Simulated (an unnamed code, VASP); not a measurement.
## Two plane-wave programs on Pd2PtS3

```
CELL_PARAMETERS angstrom
4.89058 0.00000 0.00000
-2.44529 4.23537 0.00000
0.00000 0.00000 4.67769
ATOMIC_POSITIONS crystal
Pd 0.33333 0.66667 0.50000
Pd 0.66667 0.33333 0.50000
Pt 0.00000 0.00000 0.50000
S 0.33333 0.66667 0.00000
S 0.66667 0.33333 0.00000
S 0.00000 0.00000 0.00000
```

Alike in both runs: functional PBE; k mesh 12 × 12 × 8; occupations gaussian, width 0.1 eV; no spin polarisation.

The unnamed code relaxed the structure, and its values are those at the end. VASP's run is a single point on that final structure, the one shown.

|  | VASP | unnamed code |
| --- | --- | --- |
| version | VASP 6.6.1 | unnamed code |
| potentials or method | VASP PAW PBE potentials, release 64 (Pd, Pt, S) | scalar-relativistic, plane waves, PAW |
| plane-wave cutoff (eV) | 520 | 420 |
| valence electrons in the cell | 48 | 72 |

|  | VASP | unnamed code | unnamed code less VASP |
| --- | --- | --- | --- |
| gap on the k mesh at the Fermi level (eV) | none | none | - |
| pressure (GPa) | -0.2 | 0.0 | +0.15 |

A gap of «none» marks a metal or a gap that the smearing closes. VASP's potentials hold 48 valence electrons a cell and the unnamed code's 72, so a difference there can come from the potentials and not from the codes.

Neither program's run includes spin-orbit coupling.

Run times:

|  | unnamed code | VASP |
| --- | --- | --- |
| wall time | 122 s | not given |
| run on | 1 thread | 1 core |
| processor | Arm Neoverse V2 | AMD EPYC 7R13 (Zen 3) |
| launch command | `dft run input.yaml --threads 1 --pin off --max-ram 2560MiB --backend cpu --events-out ev --progress --plain --runs-dir out` | `mpirun -np 1 vasp_std > vasp.out` |

Each time is that of a single run on a host shared with other jobs, which can slow it. The unnamed code's time covers its whole relaxation, of 5 steps. The unnamed code was a development build.
